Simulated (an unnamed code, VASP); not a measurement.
# One calculation of SnTe, two programs

```xyz
2
Lattice="0.0000 3.1509 3.1509 3.1509 0.0000 3.1509 3.1509 3.1509 0.0000" Properties=species:S:1:pos:R:3 pbc="T T T"
Te    3.1509    3.1509    3.1509
Sn    0.0000    0.0000    0.0000
```

Alike in both runs: task single point; functional PBE-based screened hybrid with a share of 0.15 of exact exchange and HFSCREEN = 0.2; k mesh 4 × 4 × 4; occupations fermi-dirac, width 0.05 eV; no spin polarisation.

|  | VASP | unnamed code |
| --- | --- | --- |
| version | VASP 6.6.1 | unnamed code |
| potentials or method | VASP PAW PBE potentials, release 64 (Te, Sn_d) | unnamed-code PAW |
| plane-wave cutoff (eV) | 520 | 420 |
| valence electrons in the cell | 20 | 30 |

The unnamed code gave:

* pressure (GPa): 1.3

Q: Which values does VASP return?

A: Pressure (GPa): 1.0.

VASP's potentials were made for PBE, not for PBE-based screened hybrid. The functional is the same, so the differences come from potentials, cutoffs and numerics. VASP's potentials hold 20 valence electrons a cell and the unnamed code's 30, so a difference there can come from the potentials and not from the codes.

The k mesh is coarse, so the values compare programs but aren't converged. Neither program's run includes spin-orbit coupling.

Cost of the runs:

|  | VASP | unnamed code |
| --- | --- | --- |
| wall time | not given | 13 s |
| run on | 1 core | 2 threads |
| processor | Intel Xeon Platinum 8259CL (Skylake/Cascade Lake) | AMD EPYC 7R13 (Zen 3) |
| GPUs | none | 1 NVIDIA H100 GPU |
| launch command | `mpirun -np 1 vasp_std > vasp.out` | not recorded |

Each time is that of a single run on a shared host, so it is rough. A time includes anything else that the run computed. The unnamed code was a development build. These times show the scale of the cost.
